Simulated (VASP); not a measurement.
Here is a VASP 6.6.1 calculation.

Contents of INCAR:

```
ALGO = Normal ; EDIFF = 1E-6
ENCUT = 400 ; GGA = RE
GGA_COMPAT = False ; ISIF = 2
ISMEAR = -1 ; ISPIN = 2
ISYM = 0 ; LASPH = True
LCHARG = True ; LELF = True
LMAXMIX = 4 ; LORBIT = 11
LREAL = False ; LVHAR = True
LWAVE = False ; MAGMOM = 5
NBANDS = 16 ; NELM = 200
PREC = Accurate ; SIGMA = 0.01
```

The input KPOINTS:

```
k-points
0
Gamma
  1 1 1
```

The input POSCAR:

```
Nb
1.0
   14.0000000000      0.0000000000      0.0000000000
    0.0000000000     14.4000000000      0.0000000000
    0.0000000000      0.0000000000     14.8000000000
Nb
1
Direct
    0.5000000000      0.5000000000      0.5000000000
```

Potentials or basis: VASP PAW PBE potentials, release 64 (Nb_sv).

Run with:

```bash
$ cat potpaw_PBE.64/Nb_sv/POTCAR > POTCAR
$ mpirun -np 1 vasp_gam > vasp.out
```

(1) What does it give for the net moment?

(2) What does it give for the site moments?

## Answers

(1) 5.00 μB per cell.

(2) Nb +2.95 μB.

Timing: the revPBE single point behind this took 6.7 min (wall time) on one MPI rank of AMD EPYC 7R13 (Zen 3). The host was shared, so the time is rough.
